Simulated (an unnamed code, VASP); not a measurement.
# TaN in VASP and in the unnamed code

```
Ta N
1.0
     2.87277    0.00000    0.00000
    -1.43638    2.48789    0.00000
     0.00000    0.00000    5.81364
Ta N
2 2
Direct
  0.00000 0.00000 0.00000
  0.00000 0.00000 0.50000
  0.33333 0.66667 0.25000
  0.66667 0.33333 0.75000
```

Alike in both runs: functional LDA; k mesh 6 × 6 × 4; occupations gaussian, width 0.1 eV; no spin polarisation.

The unnamed code relaxed the structure, and its values are those at the end. VASP's run is a single point on that final structure, the one shown.

|  | VASP | unnamed code |
| --- | --- | --- |
| version | VASP 6.6.1 | unnamed code |
| potentials or method | VASP PAW LDA potentials, release 64 (Ta_pv, N) | scalar-relativistic, plane waves, PAW |
| plane-wave cutoff (eV) | 520 | 420 |
| valence electrons in the cell | 32 | 36 |

|  | VASP | unnamed code | unnamed code less VASP |
| --- | --- | --- | --- |
| gap on the k mesh at the Fermi level (eV) | none | none | - |
| pressure (GPa) | 2.1 | 0.1 | -1.99 |

LDA's correlation is that of Perdew and Zunger in VASP and of Perdew and Wang (1992) in the unnamed code. A gap of «none» marks a metal or a gap that the smearing closes. VASP's potentials hold 32 valence electrons a cell and the unnamed code's 36, so a difference there can come from the potentials and not from the codes.

The k mesh is coarse, so the values compare programs but aren't converged. Neither program's run includes spin-orbit coupling.

Cost of the runs:

|  | VASP | unnamed code |
| --- | --- | --- |
| wall time | not given | 27 s |
| run on | 1 core | 1 thread |
| processor | AMD EPYC 7R43 (Zen 3) | Intel Xeon at 2.5 GHz (Skylake/Cascade Lake) |
| launch command | `mpirun -np 1 vasp_std > vasp.out` | `dft run input.yaml --threads 1 --pin off --max-ram 3072MiB --backend cpu --events-out ev --progress --plain --runs-dir out` |

Each run was timed once on a host shared with other jobs, which can slow it. The unnamed code's time covers its whole relaxation, of 10 steps. The unnamed code was a development build. These times show the scale of the cost.
